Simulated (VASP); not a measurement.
# MgS (Imm2) in VASP: single point with LDA

Aim: the single point of MgS with LDA.

Everything below comes from runs of VASP 6.6.1. Logs are shortened: lines on timing, memory, paths and dates and some standing lists are left out, and cuts for length are marked.

## Step 1: The cell of the first run

Symmetry: Imm2, No. 44, orthorhombic system. The conventional cell has a = 3.828 Å, b = 4.120 Å, c = 5.827 Å, α = 90.00°, β = 90.00°, γ = 90.00°. Mg (site symmetry mm2) has 4 S at 2.41 to 2.52 Å within 3.2 Å. S (site symmetry mm2) has 4 Mg at 2.41 to 2.52 Å within 3.2 Å.

## Step 2: Single point, LDA

Contents of INCAR:

```
ALGO = Normal
EDIFF = 1E-6
ENCUT = 600
GGA_COMPAT = F
ISIF = 2
ISMEAR = 0
LASPH = T
LCHARG = F
LREAL = F
LWAVE = F
NBANDS = 16
NELM = 120
PREC = Accurate
SIGMA = 0.02
```

Contents of KPOINTS:

```
k-points
0
Gamma
  6 4 6
```

Contents of POSCAR:

```
MgS
1.0
    4.1202055015      0.0000000000      0.0000000000
    0.0000000000      5.8268505576      0.0000000000
    0.0000000000      0.0000000000      3.8284560050
Mg S
2 2
Direct
    0.0000000000      0.0000000000      0.0000000000
    0.5000000000      0.5000000000      0.4999970000
    0.5000000000      0.2500000000      0.0000000000
    0.0000000000      0.7500000000      0.4999970000
```

Potentials or basis: VASP PAW LDA potentials, release 64 (Mg, S).

On the command line:

```console
cat potpaw_LDA.64/Mg/POTCAR potpaw_LDA.64/S/POTCAR > POTCAR
mpirun -np 1 vasp_std > vasp.out
```

OUTCAR:

```text
EDIFF = 1E-6
   ENCUT = 600
   ISIF = 2
   ISMEAR = 0
   LASPH = T
   LREAL = F
   NELM = 120
   PREC = Accurate

 ion  position               nearest neighbor table
   1  0.000  0.000  0.000-   4 2.41   4 2.41   3 2.52   3 2.52
   2  0.500  0.500  0.500-   3 2.41   3 2.41   4 2.52   4 2.52
   3  0.500  0.250  0.000-   2 2.41   2 2.41   1 2.52   1 2.52
   4  0.000  0.750  0.500-   1 2.41   1 2.41   2 2.52   2 2.52

  LATTYP: Found a simple orthorhombic cell.
 ALAT       =     3.8284560050
 B/A-ratio  =     1.0762055241
 C/A-ratio  =     1.5219844632

  Lattice vectors:

 A1 = (   0.0000000000,   0.0000000000,   3.8284560050)
 A2 = (   4.1202055015,   0.0000000000,   0.0000000000)
 A3 = (   0.0000000000,   5.8268505576,   0.0000000000)

Analysis of symmetry for initial positions (statically):
=====================================================================
 Subroutine PRICEL returns following result:

  LATTYP: Found a body centered orthorhombic cell.
 ALAT       =     3.8284560050
 B/A-ratio  =     1.0762055242
 C/A-ratio  =     1.5219844632

  Lattice vectors:

 A1 = (  -2.0601027508,  -2.9134252788,  -1.9142165171)
 A2 = (   2.0601027508,  -2.9134252788,   1.9142165171)
 A3 = (  -2.0601027508,   2.9134252788,   1.9142394879)

   2 primitive cells build up your supercell.

 Routine SETGRP: Setting up the symmetry group for a
 simple orthorhombic supercell.

 Subroutine GETGRP returns: Found  4 space group operations
 (whereof  4 operations were pure point group operations)
 out of a pool of  8 trial point group operations.

The static configuration has the point symmetry C_2v.

Analysis of symmetry for dynamics (positions and initial velocities):
=====================================================================
 Subroutine PRICEL returns following result:

  LATTYP: Found a body centered orthorhombic cell.
 ALAT       =     3.8284560050
 B/A-ratio  =     1.0762055242
 C/A-ratio  =     1.5219844632

  Lattice vectors:

 A1 = (  -2.0601027508,  -2.9134252788,  -1.9142165171)
 A2 = (   2.0601027508,  -2.9134252788,   1.9142165171)
 A3 = (  -2.0601027508,   2.9134252788,   1.9142394879)

   2 primitive cells build up your supercell.

 Routine SETGRP: Setting up the symmetry group for a
 simple orthorhombic supercell.

 Subroutine GETGRP returns: Found  4 space group operations
 (whereof  4 operations were pure point group operations)
 out of a pool of  8 trial point group operations.

The dynamic configuration has the point symmetry C_2v.

 Subroutine INISYM returns: Found  4 space group operations
 (whereof  4 operations are pure point group operations),
 and found     2 'primitive' translations

----------------------------------------------------------------------------------------

                                     Primitive cell

  volume of cell :      45.9564

  direct lattice vectors                    reciprocal lattice vectors
    -2.060102751 -2.913425279 -1.914216517    -0.242706341 -0.171619298  0.000000000
     2.060102751 -2.913425279  1.914216517     0.000001456 -0.171619298  0.261201905
    -2.060102751  2.913425279  1.914239488    -0.242704884  0.000000000  0.261201905

  length of vectors
     4.049233887  4.049233887  4.049244746     0.297253345  0.312537387  0.356555880

  position of ions in fractional coordinates (direct lattice)
     0.000000000  0.000000000  0.000000000
     0.250000000  0.749997000  0.499997000

  ion indices of the primitive-cell ions
   primitive index   ion index
                 1           1
                 2           4

----------------------------------------------------------------------------------------

 KPOINTS: k-points

Automatic generation of k-mesh.
 Grid dimensions read from file:
 generate k-points for:    6    4    6

 Generating k-lattice:

  Cartesian coordinates                     Fractional coordinates (reciprocal lattice)
     0.040451057  0.000000000  0.000000000     0.166666667  0.000000000  0.000000000
     0.000000000  0.042904824  0.000000000     0.000000000  0.250000000  0.000000000
     0.000000000  0.000000000  0.043533651     0.000000000  0.000000000  0.166666667

  Length of vectors
     0.040451057  0.042904824  0.043533651

  Shift w.r.t. Gamma in fractional coordinates (k-lattice)
     0.000000000  0.000000000  0.000000000

 Subroutine IBZKPT returns following result:
 ===========================================

 Found     48 irreducible k-points:

 Following reciprocal coordinates:
            Coordinates               Weight
  0.000000  0.000000  0.000000      1.000000
  0.166667  0.000000  0.000000      2.000000
  0.333333  0.000000  0.000000      2.000000
  0.500000  0.000000  0.000000      1.000000
  0.000000  0.250000  0.000000      2.000000
  0.166667  0.250000  0.000000      4.000000
[... 16 lines left out ...]
  0.333333  0.500000  0.166667      4.000000
  0.500000  0.500000  0.166667      2.000000
 [... further k-points ...]
   k-points           NKPTS =     48   k-points in BZ     NKDIM =     48   number of bands    NBANDS=     16
   number of dos      NEDOS =    301   number of ions     NIONS =      4
   total plane-waves  NPLWV =  55296
   dimension x,y,z NGX =    36 NGY =   48 NGZ =   32
   dimension x,y,z NGXF=    72 NGYF=   96 NGZF=   64
   ions per type =               2   2
   NGX,Y,Z   is equivalent  to a cutoff of  14.53, 13.69, 13.90 a.u.
   NGXF,Y,Z  is equivalent  to a cutoff of  29.05, 27.39, 27.79 a.u.
 SYSTEM =  unknown system
   PREC   = accura    normal or accurate (medium, high low for compatibility)
   ISTART =      0    job   : 0-new  1-cont  2-samecut
   ICHARG =      2    charge: 1-file 2-atom 10-const
   ISPIN  =      1    spin polarized calculation?
   LNONCOLLINEAR =      F non collinear calculations
   LSORBIT =      F    spin-orbit coupling
   LASPH  =      T    aspherical Exc in radial PAW
   ENCUT  =  600.0 eV  44.10 Ry    6.64 a.u.   8.23 11.64  7.65*2*pi/ulx,y,z
   NELM   =    120;   NELMIN=  2; NELMDL= -5     # of ELM steps
   EDIFF  = 0.1E-05   stopping-criterion for ELM
   LREAL  =      F    real-space projection
   EDIFFG = 0.1E-04   stopping-criterion for IOM
   NSW    =      0    number of steps for IOM
   IBRION =     -1    ionic relax: 0-MD 1-quasi-New 2-CG
   NFREE  =      0    steps in history (QN), initial steepest desc. (CG)
   ISIF   =      2    stress and relaxation
   ISYM   =      2    0-nonsym 1-usesym 2-fastsym
   POTIM  = 0.5000    time-step for ionic-motion
   TEBEG  =    0.0;   TEEND  =   0.0 temperature during run
   PSTRESS=    0.0 pullay stress
   NELECT =      16.0000    total number of electrons
   NUPDOWN=      -1.0000    fix difference up-down
   EMIN   =  10.00;   EMAX   =-10.00  energy-range for DOS
   EFERMI =   0.00;   METHOD = LEGACY
   ISMEAR =     0;   SIGMA  =   0.02  broadening in eV -4-tet -1-fermi 0-gaus
   EFERMI_NEDOS =   21; number of points for ismear=-14 and -15
   IALGO  =     38    algorithm
   IMIX   =      4    mixing-type and parameters
     AMIX     =   0.40;   BMIX     =  1.00
     AMIX_MAG =   1.60;   BMIX_MAG =  1.00
  volume/ion in A,a.u.               =      22.98       155.06
  Fermi-wavevector in a.u.,A,eV,Ry     =   0.914091  1.727381 11.368512  0.835562
  Thomas-Fermi vector in A             =   2.038678
   LORBIT       =      0    0 simple, 1 ext, 2 COOP (PROOUT), +10 PAW based schemes
   GGA     = CA    functional components
   LHFCALC =     F    Hartree Fock is set to
   AEXX    =    0.0000 exact exchange contribution
   IVDW    =     0    specifies the selected vdW correction
   LEPSILON=     F    determine dielectric tensor
   LRPA    =     F    only Hartree local field effects (RPA)
 non-spin polarized calculation
 Gauss-broadening in eV      SIGMA  =   0.02
  energy-cutoff  :      600.00
  volume of cell :       91.91
 maximum number of plane-waves:      3096
 NGX is ok and might be reduce to    36

 number of electron      15.9999999 magnetization

 Free energy of the ion-electron system (eV)
  ---------------------------------------------------
  ext. energy  EPLUGINS =         0.00000000
  ---------------------------------------------------
  free energy    TOTEN  =       -18.65901641 eV

  energy without entropy =      -18.65901641  energy(sigma->0) =      -18.65901641

 E-fermi :   1.1252     XC(G=0):  -8.7118

 val. band max:        1.0002506184   @ k =   0.0000   0.0000   0.0000
 cond. band min:       3.8975131279   @ k =   0.0000   0.0000   0.0000
 fundamental gap:      2.8972625094
 Fermi energy:         1.1252469496

 k-point     1 :       0.0000    0.0000    0.0000
  band No.  band energies     occupation
      1     -10.3818      2.00000
      2      -9.5248      2.00000
      3      -2.1465      2.00000
      4      -0.3456      2.00000
      5       0.1564      2.00000
      6       0.7328      2.00000
[... 8 lines left out ...]
     15      11.2108      0.00000
     16      11.2786      0.00000

 k-point     2 :       0.1667    0.0000    0.0000
  band No.  band energies     occupation
      1     -10.2886      2.00000
      2      -9.5319      2.00000
      3      -1.9938      2.00000
      4      -0.7937      2.00000
      5       0.0100      2.00000
      6       0.2403      2.00000
[... 8 lines left out ...]
     15      10.5150      0.00000
     16      11.1346      0.00000

 k-point     3 :       0.3333    0.0000    0.0000
  band No.  band energies     occupation
      1     -10.0496      2.00000
      2      -9.5945      2.00000
      3      -1.6932      2.00000
      4      -1.2604      2.00000
      5      -1.0358      2.00000
      6      -0.0170      2.00000
[... 8 lines left out ...]
     15       9.6581      0.00000
     16      10.4965      0.00000
[... 362 lines left out ...]
 k-point    23 :       0.3333    0.5000    0.1667
  band No.  band energies     occupation
      1      -9.7433      2.00000
      2      -9.7433      2.00000
      3      -1.9230      2.00000
      4      -1.9230      2.00000
      5      -0.1338      2.00000
      6      -0.1338      2.00000
[... 8 lines left out ...]
     15       9.0383      0.00000
     16       9.0383      0.00000

 k-point    24 :       0.5000    0.5000    0.1667
  band No.  band energies     occupation
      1      -9.6862      2.00000
      2      -9.6862      2.00000
      3      -2.1888      2.00000
      4      -2.1888      2.00000
      5       0.0571      2.00000
      6       0.0571      2.00000
[... 8 lines left out ...]
     15       9.5525      0.00000
     16       9.5525      0.00000

 [... further k-points ...]

------------------------ aborting loop because EDIFF is reached ----------------------------------------

  FORCE on cell =-STRESS in cart. coord.  units (eV):
  Direction    XX          YY          ZZ          XY          YZ          ZX
  --------------------------------------------------------------------------------------
  -------------------------------------------------------------------------------------
  Total       -3.4354505     -1.9598650      0.6361760      0.0000000      0.0000000      0.0000000
  in kB      -59.8849728    -34.1633405     11.0894873      0.0000000      0.0000000      0.0000000
  external PRESSURE =     -27.6529420 kB  Pullay stress =       0.0000000 kB

 VOLUME and BASIS-vectors are now :
 -----------------------------------------------------------------------------
  energy-cutoff  :      600.00
  volume of cell :       91.91
      direct lattice vectors                 reciprocal lattice vectors
     4.120205502  0.000000000  0.000000000     0.242706341  0.000000000  0.000000000
     0.000000000  5.826850558  0.000000000     0.000000000  0.171619298  0.000000000
     0.000000000  0.000000000  3.828456005     0.000000000  0.000000000  0.261201905

 POSITION                                       TOTAL-FORCE (eV/Angst)
 -----------------------------------------------------------------------------------
      0.00000      0.00000      0.00000         0.000000      0.378080      0.000000
      2.06010      2.91343      1.91422         0.000000      0.378080     -0.000000
      2.06010      1.45671      0.00000        -0.000000     -0.378080     -0.000000
      0.00000      4.37014      1.91422        -0.000000     -0.378080     -0.000000
 -----------------------------------------------------------------------------------
    total drift:                                0.000000      0.000090      0.006396

  FREE ENERGIE OF THE ION-ELECTRON SYSTEM (eV)
  ---------------------------------------------------
  free  energy   TOTEN  =       -18.6590164053 eV

  energy  without entropy=      -18.6590164053  energy(sigma->0) =      -18.65901641
```

Run time: 40 s. Hardware: 1 thread of Intel Xeon 8481C, shared host; peak memory 0.23 GiB.

Results:

```yaml
Free_energy: -18.6590 eV
Pressure: -2.8 GPa
Largest_force: 0.378 eV/Å
Band_gap_on_the_k_mesh: 2.90 eV
```

Forces in eV/Å, atoms in the order of the input:
```
Mg   0.000  0.378  0.000
Mg   0.000  0.378  0.000
S    0.000 -0.378  0.000
S    0.000 -0.378  0.000
```

Caveat: the stress differs along the axes, from -6 to 1 GPa.
